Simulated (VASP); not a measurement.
Here is a VASP 6.6.1 calculation.

File INCAR:

```
  PREC = Accurate
  ENCUT = 600
  EDIFF = 1E-6
  ISMEAR = -1
  SIGMA = 0.05
  LREAL = F
  LASPH = T
  NELM = 120
  ALGO = Normal
  ISIF = 2
  LWAVE = F
  LCHARG = T
  GGA = CA
  LELF = T
  LVHAR = T
  NBANDS = 14
  GGA_COMPAT = F
```

KPOINTS

```
Automatic mesh
0
Gamma
  10 10 10
```

File POSCAR:

```
TaC
1.0
    0.0000000000      2.2377222834      2.2377222834
    2.2377222834      0.0000000000      2.2377222834
    2.2377222834      2.2377222834      0.0000000000
Ta C
1 1
Direct
    0.0000000000      0.0000000000      0.0000000000
    0.5000000000      0.5000000000      0.5000000000
```

Potentials or basis: VASP PAW LDA potentials, release 64 (Ta_pv, C).

Run with:

```bash
$ cat potpaw_LDA.64/Ta_pv/POTCAR potpaw_LDA.64/C/POTCAR > POTCAR
$ mpirun -np 1 vasp_std > vasp.out
```

**Question.** Estimate the pressure.

**Answer.** -12.3 GPa.

The LDA single point behind this (2 atoms in its input) needed 22 s (wall time) on one MPI rank of Intel Xeon Platinum 8488C (Sapphire Rapids). The host was shared with other jobs.
